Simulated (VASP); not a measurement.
# BeSb (P6_3/mmc) in VASP: single point with PBE

Aim: the single point of BeSb with PBE.

Program: VASP 6.6.1. These are calculated values, not measurements. Logs are shortened: lines on timing, memory, paths and dates and some standing lists are left out, and cuts for length are marked.

## 1. The cell of the first run

It takes space group P6_3/mmc (No. 194, hexagonal). Conventional cell: a = 4.129 Å, b = 4.129 Å, c = 4.961 Å, α = 90.00°, β = 90.00°, γ = 120.00°. Within 3.3 Å of Be (site symmetry -3m) lie 2 Be at 2.48 Å and 6 Sb at 2.69 Å. Sb (site symmetry -6m2) has 6 Be at 2.69 Å and 6 Sb at 3.44 Å within 3.5 Å.

## 2. Single point, PBE

INCAR reads:

```
SYSTEM = BeSb
PREC = Accurate ; ENCUT = 600
EDIFF = 1E-6 ; ISMEAR = -1
SIGMA = 0.0609 ; LREAL = .FALSE.
LASPH = .TRUE. ; NELM = 120
ALGO = Normal ; ISIF = 2
LWAVE = .FALSE. ; LCHARG = .TRUE.
GGA = PE ; LELF = .TRUE.
LVHAR = .TRUE. ; NBANDS = 15
GGA_COMPAT = .FALSE.
```

KPOINTS reads:

```
regular mesh
0
G
  6 6 3
  0 0 0
```

POSCAR reads:

```
BeSb
1.0
    4.1290523985      0.0000003229      0.0000000000
   -2.0645264788      3.5758641092      0.0000000000
    0.0000000000      0.0000000000      4.9605784062
Be Sb
2 2
Direct
    0.0000000000      0.0000000000      0.0000000000
    0.0000000000      0.0000000000      0.5000000000
    0.3333333333      0.6666666667      0.2500000000
    0.6666666667      0.3333333333      0.7500000000
```

Potentials or basis: VASP PAW PBE potentials, release 64 (Be, Sb).

On the command line:

```console
cat potpaw_PBE.64/Be/POTCAR potpaw_PBE.64/Sb/POTCAR > POTCAR
mpirun -np 1 vasp_std > vasp.out
```

OUTCAR:

```text
SYSTEM = BeSb
   PREC = Accurate
   ENCUT = 600
   EDIFF = 1E-6
   ISMEAR = -1
   LREAL = .FALSE.
   LASPH = .TRUE.
   NELM = 120
   ISIF = 2
   GGA = PE

 ion  position               nearest neighbor table
   1  0.000  0.000  0.000-   3 2.69   4 2.69   3 2.69   4 2.69   4 2.69   3 2.69
   2  0.000  0.000  0.500-   3 2.69   4 2.69   3 2.69   4 2.69   4 2.69   3 2.69
   3  0.333  0.667  0.250-   1 2.69   2 2.69   1 2.69   2 2.69   1 2.69   2 2.69   4 3.44   4 3.44
                             4 3.44   4 3.44   4 3.44   4 3.44
   4  0.667  0.333  0.750-   1 2.69   2 2.69   1 2.69   2 2.69   1 2.69   2 2.69   3 3.44   3 3.44
                             3 3.44   3 3.44   3 3.44   3 3.44

  LATTYP: Found a hexagonal cell.
 ALAT       =     4.1290523985
 C/A-ratio  =     1.2013842227

  Lattice vectors:

 A1 = (   4.1290523985,   0.0000003229,   0.0000000000)
 A2 = (  -2.0645264788,   3.5758641092,   0.0000000000)
 A3 = (   0.0000000000,   0.0000000000,   4.9605784062)

Analysis of symmetry for initial positions (statically):
=====================================================================
 Subroutine PRICEL returns:
 Original cell was already a primitive cell.

 Routine SETGRP: Setting up the symmetry group for a
 hexagonal supercell.

 Subroutine GETGRP returns: Found 24 space group operations
 (whereof 12 operations were pure point group operations)
 out of a pool of 24 trial point group operations.

The static configuration has the point symmetry D_3d.
 The point group associated with its full space group is D_6h.

Analysis of symmetry for dynamics (positions and initial velocities):
=====================================================================
 Subroutine PRICEL returns:
 Original cell was already a primitive cell.

 Routine SETGRP: Setting up the symmetry group for a
 hexagonal supercell.

 Subroutine GETGRP returns: Found 24 space group operations
 (whereof 12 operations were pure point group operations)
 out of a pool of 24 trial point group operations.

The dynamic configuration has the point symmetry D_3d.
 The point group associated with its full space group is D_6h.

 Subroutine INISYM returns: Found 24 space group operations
 (whereof 12 operations are pure point group operations),
 and found     1 'primitive' translations

----------------------------------------------------------------------------------------

                                     Primitive cell

  volume of cell :      73.2426

  direct lattice vectors                    reciprocal lattice vectors
     4.129052398  0.000000323  0.000000000     0.242186308  0.139826355  0.000000000
    -2.064526479  3.575864109  0.000000000    -0.000000022  0.279652673  0.000000000
     0.000000000  0.000000000  4.960578406     0.000000000  0.000000000  0.201589395

  length of vectors
     4.129052399  4.129052398  4.960578406     0.279652673  0.279652673  0.201589395

  position of ions in fractional coordinates (direct lattice)
     0.000000000  0.000000000  0.000000000
     0.000000000  0.000000000  0.500000000
     0.333333333  0.666666667  0.250000000
     0.666666667  0.333333333  0.750000000

  ion indices of the primitive-cell ions
   primitive index   ion index
                 1           1
                 2           2
                 3           3
                 4           4

----------------------------------------------------------------------------------------

 KPOINTS: regular mesh

Automatic generation of k-mesh.
 Grid dimensions read from file:
 generate k-points for:    6    6    3

 Generating k-lattice:

  Cartesian coordinates                     Fractional coordinates (reciprocal lattice)
     0.040364385  0.023304393  0.000000000     0.166666667  0.000000000  0.000000000
    -0.000000004  0.046608779  0.000000000     0.000000000  0.166666667  0.000000000
     0.000000000  0.000000000  0.067196465     0.000000000  0.000000000  0.333333333

  Length of vectors
     0.046608779  0.046608779  0.067196465

  Shift w.r.t. Gamma in fractional coordinates (k-lattice)
     0.000000000  0.000000000  0.000000000

 Subroutine IBZKPT returns following result:
 ===========================================

 Found     14 irreducible k-points:

 Following reciprocal coordinates:
            Coordinates               Weight
  0.000000  0.000000  0.000000      1.000000
  0.166667  0.000000  0.000000      6.000000
  0.333333  0.000000  0.000000      6.000000
  0.500000 -0.000000  0.000000      3.000000
  0.166667  0.166667  0.000000      6.000000
  0.333333  0.166667  0.000000     12.000000
  0.333333  0.333333  0.000000      2.000000
  0.000000  0.000000  0.333333      2.000000
  0.166667  0.000000  0.333333     12.000000
  0.333333  0.000000  0.333333     12.000000
  0.500000 -0.000000  0.333333      6.000000
  0.166667  0.166667  0.333333     12.000000
  0.333333  0.166667  0.333333     24.000000
  0.333333  0.333333  0.333333      4.000000
   k-points           NKPTS =     14   k-points in BZ     NKDIM =     14   number of bands    NBANDS=     15
   number of dos      NEDOS =    301   number of ions     NIONS =      4
   total plane-waves  NPLWV =  51840
   dimension x,y,z NGX =    36 NGY =   36 NGZ =   40
   dimension x,y,z NGXF=    72 NGYF=   72 NGZF=   80
   ions per type =               2   2
   NGX,Y,Z   is equivalent  to a cutoff of  14.49, 14.49, 13.41 a.u.
   NGXF,Y,Z  is equivalent  to a cutoff of  28.99, 28.99, 26.81 a.u.
 SYSTEM =  BeSb
   PREC   = accura    normal or accurate (medium, high low for compatibility)
   ISTART =      0    job   : 0-new  1-cont  2-samecut
   ICHARG =      2    charge: 1-file 2-atom 10-const
   ISPIN  =      1    spin polarized calculation?
   LNONCOLLINEAR =      F non collinear calculations
   LSORBIT =      F    spin-orbit coupling
   LASPH  =      T    aspherical Exc in radial PAW
   ENCUT  =  600.0 eV  44.10 Ry    6.64 a.u.   8.25  8.25  9.91*2*pi/ulx,y,z
   NELM   =    120;   NELMIN=  2; NELMDL= -5     # of ELM steps
   EDIFF  = 0.1E-05   stopping-criterion for ELM
   LREAL  =      F    real-space projection
[... 7 lines left out ...]
   TEBEG  =    0.0;   TEEND  =   0.0 temperature during run
   PSTRESS=    0.0 pullay stress
   NELECT =      14.0000    total number of electrons
   NUPDOWN=      -1.0000    fix difference up-down
   EMIN   =  10.00;   EMAX   =-10.00  energy-range for DOS
   EFERMI =   0.00;   METHOD = LEGACY
   ISMEAR =    -1;   SIGMA  =   0.06  broadening in eV -4-tet -1-fermi 0-gaus
   EFERMI_NEDOS =   21; number of points for ismear=-14 and -15
   IALGO  =     38    algorithm
   IMIX   =      4    mixing-type and parameters
     AMIX     =   0.40;   BMIX     =  1.00
     AMIX_MAG =   1.60;   BMIX_MAG =  1.00
  volume/ion in A,a.u.               =      18.31       123.57
  Fermi-wavevector in a.u.,A,eV,Ry     =   0.943039  1.782085 12.099965  0.889322
  Thomas-Fermi vector in A             =   2.070707
   LORBIT       =      0    0 simple, 1 ext, 2 COOP (PROOUT), +10 PAW based schemes
   GGA     = PE    functional components
   LHFCALC =     F    Hartree Fock is set to
   AEXX    =    0.0000 exact exchange contribution
   IVDW    =     0    specifies the selected vdW correction
   LEPSILON=     F    determine dielectric tensor
   LRPA    =     F    only Hartree local field effects (RPA)
 non-spin polarized calculation
  energy-cutoff  :      600.00
  volume of cell :       73.24
 maximum number of plane-waves:      2454
 NGX is ok and might be reduce to    36

 number of electron      14.0000000 magnetization

 Free energy of the ion-electron system (eV)
  ---------------------------------------------------
  ext. energy  EPLUGINS =         0.00000000
  ---------------------------------------------------
  free energy    TOTEN  =       -14.62485322 eV

  energy without entropy =      -14.58772285  energy(sigma->0) =      -14.60628803

 E-fermi :   7.5738     XC(G=0): -10.0917

 val. band max:        7.5272353648   @ k =   0.3333   0.1667   0.3333
 cond. band min:       7.5936626101   @ k =   0.3333   0.0000   0.0000
 fundamental gap:      0.0664272453
 Fermi energy:         7.5737579990

 k-point     1 :       0.0000    0.0000    0.0000
  band No.  band energies     occupation
      1      -4.7614      2.00000
      2      -0.3395      2.00000
      3       2.4773      2.00000
      4       6.4148      2.00000
      5       6.4148      2.00000
      6       6.8598      1.99998
      7       6.8598      1.99998
      8       8.6381      0.00000
      9       8.9281      0.00000
     10      11.5669      0.00000
     11      11.5669      0.00000
     12      11.5887      0.00000
     13      13.2481      0.00000
     14      13.2481      0.00000
     15      13.6434      0.00000

 k-point     2 :       0.1667    0.0000    0.0000
  band No.  band energies     occupation
      1      -4.4743      2.00000
      2      -0.2796      2.00000
      3       2.7689      2.00000
      4       4.1264      2.00000
      5       5.1195      2.00000
      6       6.2082      2.00000
      7       8.3518      0.00001
      8       9.9006      0.00000
      9       9.9277      0.00000
     10      11.0216      0.00000
     11      11.2338      0.00000
     12      11.4648      0.00000
     13      11.5180      0.00000
     14      12.8120      0.00000
     15      13.5396      0.00000

 k-point     3 :       0.3333    0.0000    0.0000
  band No.  band energies     occupation
      1      -3.6472      2.00000
      2      -0.6507      2.00000
      3       2.5891      2.00000
      4       3.6032      2.00000
      5       4.1610      2.00000
      6       4.8530      2.00000
      7       7.5937      0.83802
      8       9.2497      0.00000
      9       9.3674      0.00000
     10      10.7460      0.00000
     11      10.9556      0.00000
     12      11.2726      0.00000
     13      13.6455      0.00000
     14      13.6464      0.00000
     15      15.8753      0.00000

 k-point     4 :       0.5000   -0.0000    0.0000
  band No.  band energies     occupation
      1      -2.7483      2.00000
      2      -1.6037      2.00000
      3       2.6330      2.00000
      4       3.8325      2.00000
      5       4.0121      2.00000
      6       4.4475      2.00000
      7       6.2097      2.00000
      8       8.7726      0.00000
      9       9.3210      0.00000
     10      10.5517      0.00000
     11      10.9750      0.00000
     12      11.1881      0.00000
     13      15.4063      0.00000
     14      15.5971      0.00000
     15      17.2282      0.00000
[... 127 lines left out ...]
 k-point    12 :       0.1667    0.1667    0.3333
  band No.  band energies     occupation
      1      -3.3149      2.00000
      2      -1.6863      2.00000
      3       2.9639      2.00000
      4       3.2885      2.00000
      5       5.2222      2.00000
      6       5.2564      2.00000
      7       6.8295      1.99999
      8       9.2222      0.00000
      9      10.3520      0.00000
     10      10.6019      0.00000
     11      11.4753      0.00000
     12      13.0333      0.00000
     13      13.3032      0.00000
     14      13.7109      0.00000
     15      15.0926      0.00000

 k-point    13 :       0.3333    0.1667    0.3333
  band No.  band energies     occupation
      1      -2.3856      2.00000
      2      -1.3873      2.00000
      3       1.5896      2.00000
      4       2.4464      2.00000
      5       3.4445      2.00000
      6       4.7354      2.00000
      7       7.5272      1.36441
      8       9.2361      0.00000
      9      10.8405      0.00000
     10      11.5919      0.00000
     11      11.7980      0.00000
     12      13.5057      0.00000
     13      13.7236      0.00000
     14      15.0103      0.00000
     15      15.5719      0.00000

 k-point    14 :       0.3333    0.3333    0.3333
  band No.  band energies     occupation
      1      -1.6360      2.00000
      2      -1.6360      2.00000
      3       1.4170      2.00000
      4       2.7830      2.00000
      5       2.7830      2.00000
      6       3.0520      2.00000
      7       9.3284      0.00000
      8       9.3284      0.00000
      9      10.7453      0.00000
     10      12.6347      0.00000
     11      13.0100      0.00000
     12      13.0100      0.00000
     13      13.7327      0.00000
     14      13.7327      0.00000
     15      14.0077      0.00000

------------------------ aborting loop because EDIFF is reached ----------------------------------------

  FORCE on cell =-STRESS in cart. coord.  units (eV):
  Direction    XX          YY          ZZ          XY          YZ          ZX
  --------------------------------------------------------------------------------------
  -------------------------------------------------------------------------------------
  Total        0.0758339      0.0758339      0.0229640      0.0000000     -0.0000000      0.0000000
  in kB        1.6588616      1.6588616      0.5023365      0.0000000     -0.0000000      0.0000000
  external PRESSURE =       1.2733532 kB  Pullay stress =       0.0000000 kB

 VOLUME and BASIS-vectors are now :
 -----------------------------------------------------------------------------
  energy-cutoff  :      600.00
  volume of cell :       73.24
      direct lattice vectors                 reciprocal lattice vectors
     4.129052398  0.000000323  0.000000000     0.242186308  0.139826355  0.000000000
    -2.064526479  3.575864109  0.000000000    -0.000000022  0.279652673  0.000000000
     0.000000000  0.000000000  4.960578406     0.000000000  0.000000000  0.201589395

 POSITION                                       TOTAL-FORCE (eV/Angst)
 -----------------------------------------------------------------------------------
      0.00000      0.00000      0.00000         0.000000      0.000000      0.000000
      0.00000      0.00000      2.48029         0.000000      0.000000      0.000000
     -0.00000      2.38391      1.24014         0.000000     -0.000000     -0.000000
      2.06453      1.19195      3.72043        -0.000000      0.000000     -0.000000
 -----------------------------------------------------------------------------------
    total drift:                                0.000000     -0.000000     -0.000000

  FREE ENERGIE OF THE ION-ELECTRON SYSTEM (eV)
  ---------------------------------------------------
  free  energy   TOTEN  =       -14.6248532205 eV

  energy  without entropy=      -14.5877228484  energy(sigma->0) =      -14.60628803
```

Run time: 34 s. Hardware: 1 thread of Intel Xeon 8481C, shared host; peak memory 0.22 GiB.

What came out:

| Property | Result |
| --- | --- |
| Free energy | -14.6249 eV |
| Pressure | 0.1 GPa |
| Band gap on the k mesh | zero (bands 7 and 8 overlap by 3.74 eV) |

Levels at points of the mesh, in eV from the Fermi level:
```tsv
k point	band 5	band 6	band 7	band 8	band 9	band 10
(0.00, 0.00, 0.00)	-1.16	-0.71	-0.71	1.06	1.35	3.99
(0.50, 0.00, 0.00)	-3.56	-3.13	-1.36	1.20	1.75	2.98
```

Caveat: the k points lie up to 0.42 Å⁻¹ apart, too coarse for converged energies and pressures of a metal; spin-orbit coupling is left out, which moves the levels of the heavy elements.

The gap in the log of VASP goes by the Fermi energy; the results here count the filled bands.